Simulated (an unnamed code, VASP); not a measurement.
ZnS: VASP beside the unnamed code

```xyz
4
Lattice="3.8110 0.0000 0.0000 -1.9055 3.3004 0.0000 0.0000 0.0000 6.2340" Properties=species:S:1:pos:R:3 pbc="T T T"
Zn    1.9055    1.1001    3.1170
Zn    0.0000    2.2003    0.0000
S     1.9055    1.1001    5.5171
S     0.0000    2.2003    2.4001
```

Alike in both runs: task relaxation of cell and atoms; functional PBE exchange alone; k mesh 8 × 8 × 5; occupations fermi-dirac, width 0.05 eV; no spin polarisation.

|  | VASP | unnamed code |
| --- | --- | --- |
| version | VASP 6.6.1 | unnamed code |
| potentials or method | VASP PAW PBE potentials, release 64 (Zn, S) | unnamed-code PAW |
| plane-wave cutoff (eV) | 600 | 420 |
| valence electrons in the cell | 36 | 36 |

The unnamed code gave:

```
gap on the k mesh at the Fermi level, each at its own relaxed structure (eV) : 1.39
relaxed volume (Å³/atom)                                                     : 23.62
relaxed cell length with the largest relative difference (Å)                 : 4.051
```

Estimate VASP's values.

gap on the k mesh at the Fermi level, each at its own relaxed structure (eV): 1.40; relaxed volume (Å³/atom): 23.59; relaxed cell length with the largest relative difference (Å): 4.048.

VASP's potentials were made for PBE, not for PBE exchange alone.

Noted on VASP's run: the volume moved by over 15 %. Noted on the unnamed code's run: the volume moved by over 15 %; odd divisions of the mesh miss points on the zone boundary, where band edges often lie, so the gap on the mesh can be too wide; the plane-wave basis is chosen anew once the cell has moved, so the energies of steps on either side of that aren't comparable.

Cost of the runs:

- unnamed code: 26 s of wall time on 2 threads of an Arm Neoverse V1, started by `dft run input.yaml --threads 2 --pin off --max-ram 5120MiB --backend cpu --events-out ev --progress --plain --runs-dir out`.

Each time is that of a single run on a host shared with other jobs, which can slow it. The unnamed code's time covers its whole relaxation, of 8 steps. The unnamed code was a development build. These times show the scale of the cost.
